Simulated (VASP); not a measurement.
A run of VASP 6.6.1 is set up as follows.

Contents of INCAR:

```
SYSTEM = Ni
ALGO     = Normal         ! electronic algorithm
EDIFF    = 1E-7           ! SCF threshold, eV
ENCUT    = 520            ! plane-wave cutoff, eV
GGA      = PE             ! functional
ISIF     = 2              ! what is computed and relaxed
ISMEAR   = -1             ! smearing method
ISYM     = 0            
LASPH    = .True.         ! aspherical terms in the spheres
LCHARG   = .True.         ! write CHGCAR
LELF     = .True.         ! ELF
LREAL    = .False.        ! projectors in reciprocal space
LVHAR    = .True.       
LWAVE    = .False.        ! write WAVECAR
NBANDS   = 17             ! bands
NELM     = 60             ! most SCF steps
PREC     = Accurate       ! precision mode
SIGMA    = 0.05           ! smearing width, eV
```

Contents of KPOINTS:

```
k-points
0
Gamma
  13 8 11
  0 0 0
```

The input POSCAR:

```
Ni
1.0
    0.0000000000     -1.7678000000     -1.7678000000
   -3.5356000000     -1.7678000000     -1.7678000000
    0.0000000000      1.7678000000     -1.7678000000
Ni
2
Direct
    0.0000000000      0.0000000000      0.0000000000
    0.0000000000      0.5000000000      0.5000000000
```

Potentials or basis: VASP PAW PBE potentials, release 64 (Ni).

Command:

```sh
$ cat potpaw_PBE.64/Ni/POTCAR > POTCAR
$ mpirun -np 1 vasp_std > vasp.out
```

What does it give for the band gap on the k mesh?

Zero (band 10 reaches 9.13 eV, above the bottom of band 11 at 8.45 eV).

Predict the pressure.

-3.8 GPa.

Caveat: the run has no spin polarisation. Spin polarisation is off, so any magnetic state and its effect on volume and gap are missing.

Timing: the PBE single point behind this (2 atoms in its input) needed 6.4 min (wall time) on one MPI rank of AMD EPYC 7R43 (Zen 3). The host was shared with other jobs.
